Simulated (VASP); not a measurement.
# BaTl (F-43m) in VASP: relaxation of cell and atoms with PBE

Aim: the relaxation of cell and atoms of BaTl with PBE.

Program: VASP 6.6.1. These are calculated values, not measurements. Logs are shortened: lines on timing, memory, paths and dates and some standing lists are left out, and cuts for length are marked.

## 1. The cell of the first run

Symmetry: F-43m, No. 216, cubic system. Conventional cell: a = 6.584 Å, b = 6.584 Å, c = 6.584 Å, α = 90.00°, β = 90.00°, γ = 90.00°. Ba (site symmetry -43m) has 4 Tl at 2.85 Å within 3.8 Å. Within 3.8 Å of Tl (site symmetry -43m) lie 4 Ba at 2.85 Å.

The cell was generated, and may not be a known phase.

## 2. Relaxation of cell and atoms, PBE

Contents of INCAR:

```
SYSTEM = BaTl
ALGO = Normal
EDIFF = 1E-7
EDIFFG = -0.04
ENCUT = 500
GGA = PE
GGA_COMPAT = .False.
IBRION = 2
ISIF = 3
ISMEAR = 0
LASPH = .True.
LCHARG = .False.
LREAL = .False.
LWAVE = .False.
NELM = 120
NELMIN = 4
NSW = 90
PREC = Accurate
SIGMA = 0.1
```

Contents of KPOINTS:

```
k-points
0
Gamma
  4 4 4
  0 0 0
```

Contents of POSCAR:

```
BaTl
1.0
    0.0000000000      3.2919392800      3.2919392800
    3.2919392800      0.0000000000      3.2919392800
    3.2919392800      3.2919392800      0.0000000000
Ba Tl
1 1
Direct
    0.2500000000      0.2500000000      0.2500000000
    0.0000000000      0.0000000000      0.0000000000
```

Potentials or basis: VASP PAW PBE potentials, release 64 (Ba_sv, Tl_d).

Started as:

```sh
cat potpaw_PBE.64/Ba_sv/POTCAR potpaw_PBE.64/Tl_d/POTCAR > POTCAR
mpirun -np 1 vasp_std > vasp.out
```

OUTCAR:

```text
SYSTEM = BaTl
   EDIFF = 1E-7
   EDIFFG = -0.04
   ENCUT = 500
   GGA = PE
   IBRION = 2
   ISIF = 3
   ISMEAR = 0
   LASPH = .True.
   LREAL = .False.
   NELM = 120
   NELMIN = 4
   NSW = 90
   PREC = Accurate

 ion  position               nearest neighbor table
   1  0.250  0.250  0.250-   2 2.85   2 2.85   2 2.85   2 2.85
   2  0.000  0.000  0.000-   1 2.85   1 2.85   1 2.85   1 2.85

  LATTYP: Found a face centered cubic cell.
 ALAT       =     6.5838785600

  Lattice vectors:

 A1 = (   0.0000000000,   3.2919392800,   3.2919392800)
 A2 = (   3.2919392800,   0.0000000000,   3.2919392800)
 A3 = (   3.2919392800,   3.2919392800,   0.0000000000)

Analysis of symmetry for initial positions (statically):
=====================================================================
 Subroutine PRICEL returns:
 Original cell was already a primitive cell.

 Routine SETGRP: Setting up the symmetry group for a
 face centered cubic supercell.

 Subroutine GETGRP returns: Found 24 space group operations
 (whereof 24 operations were pure point group operations)
 out of a pool of 48 trial point group operations.

The static configuration has the point symmetry T_d .

Analysis of symmetry for dynamics (positions and initial velocities):
=====================================================================
 Subroutine PRICEL returns:
 Original cell was already a primitive cell.

 Routine SETGRP: Setting up the symmetry group for a
 face centered cubic supercell.

 Subroutine GETGRP returns: Found 24 space group operations
 (whereof 24 operations were pure point group operations)
 out of a pool of 48 trial point group operations.

The dynamic configuration has the point symmetry T_d .

 Subroutine INISYM returns: Found 24 space group operations
 (whereof 24 operations are pure point group operations),
 and found     1 'primitive' translations

----------------------------------------------------------------------------------------

                                     Primitive cell

  volume of cell :      71.3486

  direct lattice vectors                    reciprocal lattice vectors
     0.000000000  3.291939280  3.291939280    -0.151886155  0.151886155  0.151886155
     3.291939280  0.000000000  3.291939280     0.151886155 -0.151886155  0.151886155
     3.291939280  3.291939280  0.000000000     0.151886155  0.151886155 -0.151886155

  length of vectors
     4.655505176  4.655505176  4.655505176     0.263074538  0.263074538  0.263074538

  position of ions in fractional coordinates (direct lattice)
     0.250000000  0.250000000  0.250000000
     0.000000000  0.000000000  0.000000000

  ion indices of the primitive-cell ions
   primitive index   ion index
                 1           1
                 2           2

----------------------------------------------------------------------------------------

 KPOINTS: k-points

Automatic generation of k-mesh.
 Grid dimensions read from file:
 generate k-points for:    4    4    4

 Generating k-lattice:

  Cartesian coordinates                     Fractional coordinates (reciprocal lattice)
    -0.037971539  0.037971539  0.037971539     0.250000000  0.000000000  0.000000000
     0.037971539 -0.037971539  0.037971539     0.000000000  0.250000000  0.000000000
     0.037971539  0.037971539 -0.037971539     0.000000000  0.000000000  0.250000000

  Length of vectors
     0.065768634  0.065768634  0.065768634

  Shift w.r.t. Gamma in fractional coordinates (k-lattice)
     0.000000000  0.000000000  0.000000000

 Subroutine IBZKPT returns following result:
 ===========================================

 Found      8 irreducible k-points:

 Following reciprocal coordinates:
            Coordinates               Weight
  0.000000  0.000000  0.000000      1.000000
  0.250000  0.000000  0.000000      8.000000
  0.500000  0.000000  0.000000      4.000000
  0.250000  0.250000  0.000000      6.000000
  0.500000  0.250000  0.000000     24.000000
 -0.250000  0.250000  0.000000     12.000000
  0.500000  0.500000  0.000000      3.000000
 -0.250000  0.500000  0.250000      6.000000
   k-points           NKPTS =      8   k-points in BZ     NKDIM =      8   number of bands    NBANDS=     15
   number of dos      NEDOS =    301   number of ions     NIONS =      2
   total plane-waves  NPLWV =  46656
   dimension x,y,z NGX =    36 NGY =   36 NGZ =   36
   dimension x,y,z NGXF=    72 NGYF=   72 NGZF=   72
   ions per type =               1   1
   NGX,Y,Z   is equivalent  to a cutoff of  12.86, 12.86, 12.86 a.u.
   NGXF,Y,Z  is equivalent  to a cutoff of  25.71, 25.71, 25.71 a.u.
 SYSTEM =  BaTl
   PREC   = accura    normal or accurate (medium, high low for compatibility)
   ISTART =      0    job   : 0-new  1-cont  2-samecut
   ICHARG =      2    charge: 1-file 2-atom 10-const
   ISPIN  =      1    spin polarized calculation?
   LNONCOLLINEAR =      F non collinear calculations
   LSORBIT =      F    spin-orbit coupling
   LASPH  =      T    aspherical Exc in radial PAW
   ENCUT  =  500.0 eV  36.75 Ry    6.06 a.u.   8.49  8.49  8.49*2*pi/ulx,y,z
   NELM   =    120;   NELMIN=  4; NELMDL= -5     # of ELM steps
   EDIFF  = 0.1E-06   stopping-criterion for ELM
   LREAL  =      F    real-space projection
   EDIFFG = -.4E-01   stopping-criterion for IOM
   NSW    =     90    number of steps for IOM
   IBRION =      2    ionic relax: 0-MD 1-quasi-New 2-CG
   NFREE  =      1    steps in history (QN), initial steepest desc. (CG)
   ISIF   =      3    stress and relaxation
   ISYM   =      2    0-nonsym 1-usesym 2-fastsym
   POTIM  = 0.5000    time-step for ionic-motion
   TEBEG  =    0.0;   TEEND  =   0.0 temperature during run
   PSTRESS=    0.0 pullay stress
   NELECT =      23.0000    total number of electrons
   NUPDOWN=      -1.0000    fix difference up-down
   EMIN   =  10.00;   EMAX   =-10.00  energy-range for DOS
   EFERMI =   0.00;   METHOD = LEGACY
   ISMEAR =     0;   SIGMA  =   0.10  broadening in eV -4-tet -1-fermi 0-gaus
   EFERMI_NEDOS =   21; number of points for ismear=-14 and -15
   IALGO  =     38    algorithm
   IMIX   =      4    mixing-type and parameters
     AMIX     =   0.40;   BMIX     =  1.00
     AMIX_MAG =   1.60;   BMIX_MAG =  1.00
  volume/ion in A,a.u.               =      35.67       240.74
  Fermi-wavevector in a.u.,A,eV,Ry     =   1.122507  2.121230 17.143632  1.260021
  Thomas-Fermi vector in A             =   2.259167
   LORBIT       =      0    0 simple, 1 ext, 2 COOP (PROOUT), +10 PAW based schemes
   GGA     = PE    functional components
   LHFCALC =     F    Hartree Fock is set to
   AEXX    =    0.0000 exact exchange contribution
   IVDW    =     0    specifies the selected vdW correction
   LEPSILON=     F    determine dielectric tensor
   LRPA    =     F    only Hartree local field effects (RPA)
 conjugate gradient relaxation of ions
 non-spin polarized calculation
 Gauss-broadening in eV      SIGMA  =   0.10
  energy-cutoff  :      500.00
  volume of cell :       71.35
 maximum number of plane-waves:      1837
 NGX is ok and might be reduce to    36

--------------------------------------- Ionic step        1  -------------------------------------------

 number of electron      22.9999997 magnetization

 Free energy of the ion-electron system (eV)
  ---------------------------------------------------
  ext. energy  EPLUGINS =         0.00000000
  ---------------------------------------------------
  free energy    TOTEN  =        -1.42597235 eV

  energy without entropy =       -1.40888151  energy(sigma->0) =       -1.41742693

 E-fermi :   4.3241     XC(G=0):  -9.0915

 val. band max:        4.3100294872   @ k =  -0.2500   0.5000   0.2500
 cond. band min:       4.4068340071   @ k =   0.5000   0.0000   0.0000
 fundamental gap:      0.0968045200
 Fermi energy:         4.3240767783

 k-point     1 :       0.0000    0.0000    0.0000
  band No.  band energies     occupation
      1     -23.7992      2.00000
      2     -10.0063      2.00000
      3     -10.0063      2.00000
      4     -10.0063      2.00000
      5      -8.1986      2.00000
      6      -8.1986      2.00000
      7      -7.1059      2.00000
      8      -7.1059      2.00000
      9      -7.1059      2.00000
     10      -3.1455      2.00000
     11       3.9112      2.00000
     12       3.9112      2.00000
     13       3.9112      2.00000
     14       7.0801      0.00000
     15       7.8123      0.00000
[... 218 lines left out ...]
 POSITION                                       TOTAL-FORCE (eV/Angst)
 -----------------------------------------------------------------------------------
      1.95722      1.95722      1.95722         0.000000      0.000000      0.000000
     -0.00000      0.00000      0.00000        -0.000000     -0.000000     -0.000000
 -----------------------------------------------------------------------------------
    total drift:                               -0.000000     -0.000000     -0.000000

  FREE ENERGIE OF THE ION-ELECTRON SYSTEM (eV)
  ---------------------------------------------------
  free  energy   TOTEN  =        -3.5452866716 eV

  energy  without entropy=       -3.5135107642  energy(sigma->0) =       -3.52939872

--------------------------------------- Ionic step        4  -------------------------------------------

 number of electron      22.9999998 magnetization

 Free energy of the ion-electron system (eV)
  ---------------------------------------------------
  ext. energy  EPLUGINS =         0.00000000
  ---------------------------------------------------
  free energy    TOTEN  =        -3.55087577 eV

  energy without entropy =       -3.51935189  energy(sigma->0) =       -3.53511383

 E-fermi :   1.3746     XC(G=0):  -6.9990

 val. band max:        1.2887548386   @ k =   0.0000   0.0000   0.0000
 cond. band min:       1.3931167815   @ k =   0.5000   0.2500   0.0000
 fundamental gap:      0.1043619428
 Fermi energy:         1.3746324312

 k-point     1 :       0.0000    0.0000    0.0000
  band No.  band energies     occupation
      1     -27.5618      2.00000
      2     -12.7905      2.00000
      3     -12.7905      2.00000
      4     -12.7905      2.00000
      5     -10.4687      2.00000
      6     -10.4687      2.00000
      7     -10.4170      2.00000
      8     -10.4170      2.00000
      9     -10.4170      2.00000
     10      -5.3540      2.00000
     11       1.2888      1.77544
     12       1.2888      1.77544
     13       1.2888      1.77544
     14       2.7660      0.00000
     15       3.8099      0.00000
[... 146 lines left out ...]
 POSITION                                       TOTAL-FORCE (eV/Angst)
 -----------------------------------------------------------------------------------
      1.98264      1.98264      1.98264        -0.000000     -0.000000     -0.000000
      7.93056      3.96528      3.96528         0.000000      0.000000      0.000000
 -----------------------------------------------------------------------------------
    total drift:                               -0.000000     -0.000000     -0.000000

  FREE ENERGIE OF THE ION-ELECTRON SYSTEM (eV)
  ---------------------------------------------------
  free  energy   TOTEN  =        -3.5508757660 eV

  energy  without entropy=       -3.5193518856  energy(sigma->0) =       -3.53511383

 reached required accuracy - stopping structural energy minimisation
```

Run time: 72 s. Hardware: 1 thread of Intel Xeon 8481C, shared host; peak memory 0.21 GiB.

What came out:

```
Free energy                           : -3.5509 eV
Relaxed volume                        : 62.35 Å³/atom
Relaxed cell                          : a = 5.608 Å, b = 5.608 Å, c = 5.608 Å, α = 60.00°, β = 60.00°, γ = 60.00°
Space group after relaxing (to 0.1 Å) : F-43m (No. 216)
Energy gained by relaxing             : 1062.5 meV/atom
Ionic steps                           : 4
Pressure after relaxing               : 0.0 GPa
Band gap on the k mesh                : zero (an odd number of electrons rules out a gap without spin polarisation)
```

The path:
```csv
step,energy change (eV),largest force (eV/Å),pressure (GPa),volume (Å³)
1,0.0000,0.0000,21.33,71.35
2,-2.1079,0.0000,-0.63,132.49
3,-2.1193,0.0000,0.43,119.96
4,-2.1249,0.0000,-0.04,124.70
```

Final structure:
```yaml
crystal:
  lattice:
    - [0.00000, 3.96528, 3.96528]
    - [3.96528, 0.00000, 3.96528]
    - [3.96528, 3.96528, 0.00000]
  atoms:
    - { symbol: Ba, position: [0.25000, 0.25000, 0.25000] }
    - { symbol: Tl, position: [0.00000, 0.00000, 0.00000] }
```

Levels at points of the mesh, in eV from the Fermi level:
```csv
k point,band 7,band 8,band 9,band 10,band 11,band 12,band 13,band 14,band 15
"(0.00, 0.00, 0.00)",-11.79,-11.79,-11.79,-6.73,-0.09,-0.09,-0.09,1.39,2.44
"(0.50, 0.00, 0.00)",-11.84,-11.81,-11.81,-6.33,-0.90,0.16,0.16,2.55,2.70
"(0.50, 0.50, 0.00)",-11.83,-11.83,-11.83,-6.20,-1.18,0.73,0.73,1.05,2.59
```

Caveat: the k points lie up to 0.34 Å⁻¹ apart in the final cell, too coarse for converged energies and pressures of a metal; the volume moved by over 15 % at a fixed basis, so the end points are rough; spin-orbit coupling is left out, which moves the levels of the heavy elements.

The gap in the log of VASP goes by the Fermi energy; the results here count the filled bands.